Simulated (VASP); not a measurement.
# Pb (Fm-3m) in VASP: elastic constants with PBEsol

Aim: the elastic constants of Pb with PBEsol.

Everything below comes from runs of VASP 6.6.1. Logs are shortened: lines on timing, memory, paths and dates and some standing lists are left out, and cuts for length are marked.

**1. The cell of the first run**

It takes space group Fm-3m (No. 225, cubic). Conventional cell: a = 4.819 Å, b = 4.819 Å, c = 4.819 Å, α = 90.00°, β = 90.00°, γ = 90.00°. Within 4.5 Å of Pb (site symmetry m-3m) lie 12 Pb at 3.41 Å.

**2. Elastic constants, PBEsol**

Contents of INCAR:

```
SYSTEM = Pb
ALGO = Normal
EDIFF = 1E-8
ENCUT = 600
GGA = PS
IBRION = 6
ISIF = 3
ISMEAR = -1
LASPH = .TRUE.
LCHARG = .FALSE.
LREAL = .FALSE.
LWAVE = .FALSE.
NELM = 60
NFREE = 2
NSW = 1
POTIM = 0.015
PREC = Accurate
SIGMA = 0.1
```

Contents of KPOINTS:

```
k-points
0
G
  20 20 20
  0 0 0
```

Contents of POSCAR:

```
Pb
1.0
    0.0000000000      2.4096264794      2.4096264794
    2.4096264794      0.0000000000      2.4096264794
    2.4096264794      2.4096264794      0.0000000000
Pb
1
Direct
    0.0000000000      0.0000000000      0.0000000000
```

Potentials or basis: VASP PAW PBE potentials, release 64 (Pb_d).

Launch:

```bash
cat potpaw_PBE.64/Pb_d/POTCAR > POTCAR
mpirun -np 1 vasp_std > vasp.out
```

OUTCAR:

```text
SYSTEM = Pb
   EDIFF = 1E-8
   ENCUT = 600
   GGA = PS
   IBRION = 6
   ISIF = 3
   ISMEAR = -1
   LASPH = .TRUE.
   LREAL = .FALSE.
   NELM = 60
   NFREE = 2
   NSW = 1
   POTIM = 0.015
   PREC = Accurate

 ion  position               nearest neighbor table
   1  0.000  0.000  0.000-

  LATTYP: Found a face centered cubic cell.
 ALAT       =     4.8192529588

  Lattice vectors:

 A1 = (   0.0000000000,   2.4096264794,   2.4096264794)
 A2 = (   2.4096264794,   0.0000000000,   2.4096264794)
 A3 = (   2.4096264794,   2.4096264794,   0.0000000000)

Analysis of symmetry for initial positions (statically):
=====================================================================
 Subroutine PRICEL returns:
 Original cell was already a primitive cell.

 Routine SETGRP: Setting up the symmetry group for a
 face centered cubic supercell.

 Subroutine GETGRP returns: Found 48 space group operations
 (whereof 48 operations were pure point group operations)
 out of a pool of 48 trial point group operations.

The static configuration has the point symmetry O_h .

Analysis of symmetry for dynamics (positions and initial velocities):
=====================================================================
 Subroutine PRICEL returns:
 Original cell was already a primitive cell.

 Routine SETGRP: Setting up the symmetry group for a
 face centered cubic supercell.

 Subroutine GETGRP returns: Found 48 space group operations
 (whereof 48 operations were pure point group operations)
 out of a pool of 48 trial point group operations.

The dynamic configuration has the point symmetry O_h .

 Subroutine INISYM returns: Found 48 space group operations
 (whereof 48 operations are pure point group operations),
 and found     1 'primitive' translations

----------------------------------------------------------------------------------------

                                     Primitive cell

  volume of cell :      27.9820

  direct lattice vectors                    reciprocal lattice vectors
     0.000000000  2.409626479  2.409626479    -0.207501040  0.207501040  0.207501040
     2.409626479  0.000000000  2.409626479     0.207501040 -0.207501040  0.207501040
     2.409626479  2.409626479  0.000000000     0.207501040  0.207501040 -0.207501040

  length of vectors
     3.407726447  3.407726447  3.407726447     0.359402344  0.359402344  0.359402344

  position of ions in fractional coordinates (direct lattice)
     0.000000000  0.000000000  0.000000000

  ion indices of the primitive-cell ions
   primitive index   ion index
                 1           1

----------------------------------------------------------------------------------------

 KPOINTS: k-points

Automatic generation of k-mesh.
 Grid dimensions read from file:
 generate k-points for:   20   20   20

 Generating k-lattice:

  Cartesian coordinates                     Fractional coordinates (reciprocal lattice)
    -0.010375052  0.010375052  0.010375052     0.050000000  0.000000000  0.000000000
     0.010375052 -0.010375052  0.010375052     0.000000000  0.050000000  0.000000000
     0.010375052  0.010375052 -0.010375052     0.000000000  0.000000000  0.050000000

  Length of vectors
     0.017970117  0.017970117  0.017970117

  Shift w.r.t. Gamma in fractional coordinates (k-lattice)
     0.000000000  0.000000000  0.000000000

 Subroutine IBZKPT returns following result:
 ===========================================

 Found    256 irreducible k-points:

 Following reciprocal coordinates:
            Coordinates               Weight
  0.000000  0.000000  0.000000      1.000000
  0.050000  0.000000  0.000000      8.000000
  0.100000  0.000000  0.000000      8.000000
  0.150000  0.000000  0.000000      8.000000
  0.200000  0.000000  0.000000      8.000000
  0.250000  0.000000  0.000000      8.000000
[... 16 lines left out ...]
 -0.400000  0.050000  0.000000     24.000000
 -0.350000  0.050000  0.000000     24.000000
 [... further k-points ...]
[... 19 lines left out ...]
   LREAL  =      F    real-space projection
   EDIFFG = 0.1E-06   stopping-criterion for IOM
   NSW    =     49    number of steps for IOM
   IBRION =      6    ionic relax: 0-MD 1-quasi-New 2-CG
   NFREE  =      2    steps in history (QN), initial steepest desc. (CG)
   ISIF   =      3    stress and relaxation
   ISYM   =      2    0-nonsym 1-usesym 2-fastsym
   POTIM  = 0.0150    time-step for ionic-motion
   TEBEG  =    0.0;   TEEND  =   0.0 temperature during run
   PSTRESS=    0.0 pullay stress
   NELECT =      14.0000    total number of electrons
   NUPDOWN=      -1.0000    fix difference up-down
   EMIN   =  10.00;   EMAX   =-10.00  energy-range for DOS
   EFERMI =   0.00;   METHOD = LEGACY
   ISMEAR =    -1;   SIGMA  =   0.10  broadening in eV -4-tet -1-fermi 0-gaus
   EFERMI_NEDOS =   21; number of points for ismear=-14 and -15
   IALGO  =     38    algorithm
   IMIX   =      4    mixing-type and parameters
     AMIX     =   0.40;   BMIX     =  1.00
     AMIX_MAG =   1.60;   BMIX_MAG =  1.00
  volume/ion in A,a.u.               =      27.98       188.83
  Fermi-wavevector in a.u.,A,eV,Ry     =   1.299644  2.455971 22.981259  1.689075
  Thomas-Fermi vector in A             =   2.430895
   LORBIT       =      0    0 simple, 1 ext, 2 COOP (PROOUT), +10 PAW based schemes
   GGA     = PS    functional components
   LHFCALC =     F    Hartree Fock is set to
   AEXX    =    0.0000 exact exchange contribution
   IVDW    =     0    specifies the selected vdW correction
   LEPSILON=     F    determine dielectric tensor
   LRPA    =     F    only Hartree local field effects (RPA)
 finite differences with symmetry
 non-spin polarized calculation
  energy-cutoff  :      600.00
  volume of cell :       27.98
 maximum number of plane-waves:       951
   NGX = 13   NGY = 13   NGZ = 13

--------------------------------------- Ionic step        1  -------------------------------------------

 number of electron      14.0000002 magnetization

 Free energy of the ion-electron system (eV)
  ---------------------------------------------------
  ext. energy  EPLUGINS =         0.00000000
  ---------------------------------------------------
  free energy    TOTEN  =        -3.98397893 eV

  energy without entropy =       -3.96841594  energy(sigma->0) =       -3.97619743

------------------------ aborting loop because EDIFF is reached ----------------------------------------

  FORCE on cell =-STRESS in cart. coord.  units (eV):
  Direction    XX          YY          ZZ          XY          YZ          ZX
  --------------------------------------------------------------------------------------
  -------------------------------------------------------------------------------------
  Total        0.6953048      0.6953048      0.6953048      0.0000000     -0.0000000      0.0000000
  in kB       39.8113242     39.8113242     39.8113242      0.0000000     -0.0000000      0.0000000
  external PRESSURE =      39.8113242 kB  Pullay stress =       0.0000000 kB
[... 86 lines left out ...]
  FREE ENERGIE OF THE ION-ELECTRON SYSTEM (eV)
  ---------------------------------------------------
  free  energy   TOTEN  =        -3.9720435536 eV

  energy  without entropy=       -3.9566765024  energy(sigma->0) =       -3.96436003

[... ionic steps 4 to 12 ...]

--------------------------------------- Ionic step       13  -------------------------------------------

 number of electron      14.0000001 magnetization

------------------------ aborting loop because EDIFF is reached ----------------------------------------
[... 65 lines left out ...]
--------------------------------------- Ionic step       15  -------------------------------------------

 number of electron      14.0000001 magnetization

 Free energy of the ion-electron system (eV)
  ---------------------------------------------------
  ext. energy  EPLUGINS =         0.00000000
  ---------------------------------------------------
  free energy    TOTEN  =        -3.98397821 eV

  energy without entropy =       -3.96841522  energy(sigma->0) =       -3.97619672

 E-fermi :   8.0934     XC(G=0): -10.7332

 val. band max:        8.0918620229   @ k =   0.3500   0.1500   0.0500
 cond. band min:       8.1024175643   @ k =  -0.3000   0.3000   0.1000
 fundamental gap:      0.0105555414
 Fermi energy:         8.0933577727

 k-point     1 :       0.0000    0.0000    0.0000
  band No.  band energies     occupation
      1      -9.0226      2.00000
      2      -9.0226      2.00000
      3      -9.0226      2.00000
      4      -8.8418      2.00000
      5      -8.8418      2.00000
      6      -4.3090      2.00000
      7      16.0932      0.00000
      8      16.0932      0.00000
      9      16.0932      0.00000
     10      17.8367      0.00000
     11      20.3847      0.00000
[... 309 lines left out ...]
 k-point    24 :      -0.3500    0.0500    0.0000
  band No.  band energies     occupation
      1      -9.0586      2.00000
      2      -8.9952      2.00000
      3      -8.9903      2.00000
      4      -8.7336      2.00000
      5      -8.7081      2.00000
      6      -1.5012      2.00000
      7       5.5849      2.00000
      8      13.4952      0.00000
      9      14.5896      0.00000
     10      17.3571      0.00000
     11      18.7230      0.00000

 [... further k-points ...]
[... 5 lines left out ...]
  --------------------------------------------------------------------------------------
  -------------------------------------------------------------------------------------
  Total        0.6953812      0.6953812      0.6953812     -0.0000000     -0.0000000      0.0000000
  in kB       39.8156969     39.8156969     39.8156969     -0.0000000     -0.0000000      0.0000000
  external PRESSURE =      39.8156969 kB  Pullay stress =       0.0000000 kB
[... 16 lines left out ...]
  FREE ENERGIE OF THE ION-ELECTRON SYSTEM (eV)
  ---------------------------------------------------
  free  energy   TOTEN  =        -3.9839782135 eV

  energy  without entropy=       -3.9684152211  energy(sigma->0) =       -3.97619672

 INTERNAL STRAIN TENSORS FROM STRAINED CELLS
 ============================================

 INTERNAL STRAIN TENSOR FOR ION    1 for displacements in x,y,z  (eV/Angst):
          X           Y           Z          XY          YZ          ZX
  --------------------------------------------------------------------------------
  x     0.00000    -0.00000    -0.00000     0.00000     0.00000     0.00000
  y     0.00000     0.00000     0.00000     0.00000     0.00000     0.00000
  z     0.00000     0.00000     0.00000     0.00000     0.00000     0.00000

 INTERNAL STRAIN TENSORS FROM DISPLACED ATOMS
 ============================================

 INTERNAL STRAIN TENSOR FOR ION    1 for displacements in x,y,z  (eV/Angst):
          X           Y           Z          XY          YZ          ZX
  --------------------------------------------------------------------------------
  x     0.00000     0.00000     0.00000     0.00000     0.00000     0.00000
  y     0.00000     0.00000     0.00000     0.00000     0.00000     0.00000
  z     0.00000     0.00000     0.00000     0.00000     0.00000     0.00000

 Eigenvectors and eigenvalues of the dynamical matrix
 ----------------------------------------------------

   1 f/i=    0.000000 THz     0.000000 2PiTHz    0.000000 cm-1     0.000000 meV
             X         Y         Z           dx          dy          dz
      0.000000  0.000000  0.000000     1.000000    0.000000    0.000000

   2 f/i=    0.000000 THz     0.000000 2PiTHz    0.000000 cm-1     0.000000 meV
             X         Y         Z           dx          dy          dz
      0.000000  0.000000  0.000000     0.000000    1.000000    0.000000

   3 f/i=    0.000000 THz     0.000000 2PiTHz    0.000000 cm-1     0.000000 meV
             X         Y         Z           dx          dy          dz
      0.000000  0.000000  0.000000     0.000000    0.000000    1.000000

--------------------------------------------------------------------------------------------------------

 ELASTIC MODULI CONTR FROM IONIC RELAXATION (kBar)
 Direction    XX          YY          ZZ          XY          YZ          ZX
 --------------------------------------------------------------------------------
 XX           0.0000      0.0000      0.0000      0.0000      0.0000      0.0000
 YY           0.0000      0.0000      0.0000      0.0000      0.0000      0.0000
 ZZ           0.0000      0.0000      0.0000      0.0000      0.0000      0.0000
 XY           0.0000      0.0000      0.0000      0.0000      0.0000      0.0000
 YZ           0.0000      0.0000      0.0000      0.0000      0.0000      0.0000
 ZX           0.0000      0.0000      0.0000      0.0000      0.0000      0.0000
 --------------------------------------------------------------------------------

 TOTAL ELASTIC MODULI (kBar)
 Direction    XX          YY          ZZ          XY          YZ          ZX
 --------------------------------------------------------------------------------
 XX         708.7934    579.9570    579.9570      0.0000      0.0000      0.0000
 YY         579.9570    708.7934    579.9570      0.0000      0.0000     -0.0000
 ZZ         579.9570    579.9570    708.7934      0.0000      0.0000     -0.0000
 XY           0.0000      0.0000      0.0000    247.9174     -0.0000     -0.0000
 YZ           0.0000      0.0000      0.0000     -0.0000    247.9174     -0.0000
 ZX           0.0000     -0.0000     -0.0000     -0.0000     -0.0000    247.9174
 --------------------------------------------------------------------------------
```

Wall time 68 min (1 thread of Intel Xeon Platinum 8375C at 2.90GHz (Ice Lake), shared host); peak memory 1.3 GiB.

Results:

```
Elastic constants C11, C12, C44 : 75, 62, 25 GPa
Voigt bulk modulus              : 66 GPa
```

Elastic tensor in Voigt notation (GPa, in the Cartesian axes of the cell as first typed):
```
75 62 62  0  0  0
62 75 62  0  0  0
62 62 75  0  0  0
 0  0  0 25  0  0
 0  0  0  0 25  0
 0  0  0  0  0 25
```

Clamped-ion elastic tensor (GPa):
```
75 62 62  0  0  0
62 75 62  0  0  0
62 62 75  0  0  0
 0  0  0 25  0  0
 0  0  0  0 25  0
 0  0  0  0  0 25
```

Pressure term: the cell is under a pressure of 4.0 GPa, the mean of the first three numbers on the first "in kB" line of OUTCAR. VASP's IBRION = 6 tables leave the pressure out of the nine constants of the upper-left block (C11, C12, …, C33). This is a convention, and it matters only for a stressed cell: the moduli and the test of stability need the slopes of stress against strain, which include it. So 4.0 GPa was added to those nine, and the others, such as C44, are unchanged. That makes C11 75 GPa in place of 71, and the Voigt bulk modulus 66 GPa in place of 62. The table in the OUTCAR excerpt is as VASP printed it.

Caveat: the cell is under stress, which shifts elastic constants; the PAW data sets were made with another functional, which shifts forces and pressure a little; spin-orbit coupling is left out, which moves the levels of the heavy elements.
